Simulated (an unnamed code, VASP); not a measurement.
# CuCl: VASP beside the unnamed code

```
Cu Cl
1.0
     0.00000    2.67876    2.67876
     2.67876    0.00000    2.67876
     2.67876    2.67876    0.00000
Cu Cl
1 1
Cartesian
  0.0000 0.0000 0.0000
  1.3394 1.3394 1.3394
```

Alike in both runs: task single point; functional PBE0; k mesh 6 × 6 × 6; no spin polarisation.

```csv
,VASP,unnamed code
version,VASP 6.6.1,unnamed code
potentials or method,"VASP PAW PBE potentials, release 64 (Cu, Cl)","plane waves, PAW"
plane-wave cutoff (eV),520,420
occupations,"gaussian, width 0.01 eV",fixed
valence electrons in the cell,18,26
```

The unnamed code gave:

```
gap on the k mesh at the Fermi level (eV) : 3.12
pressure (GPa)                            : 2.5
```

Q: Estimate VASP's values.

A: gap on the k mesh at the Fermi level (eV): 3.10; pressure (GPa): 2.2.

VASP's potentials hold 18 valence electrons a cell and the unnamed code's 26, so a difference there can come from the potentials and not from the codes. The unnamed code's warnings: stress exchange threshold loose, stress scf threshold loose.

Cost of the runs:

|  | VASP | unnamed code |
| --- | --- | --- |
| wall time | not given | 19 s |
| run on | 1 core | 4 threads |
| processor | AMD EPYC 7R13 (Zen 3) | Arm Neoverse V2 |
| launch command | `mpirun -np 1 vasp_std > vasp.out` | `dft run input.yaml --threads 4 --pin off --max-ram 7372MiB --backend cpu --events-out ev --progress --plain --runs-dir out` |

Each time is that of a single run on a host shared with other jobs, which can slow it. A time includes anything else that the run computed. The unnamed code was a development build.
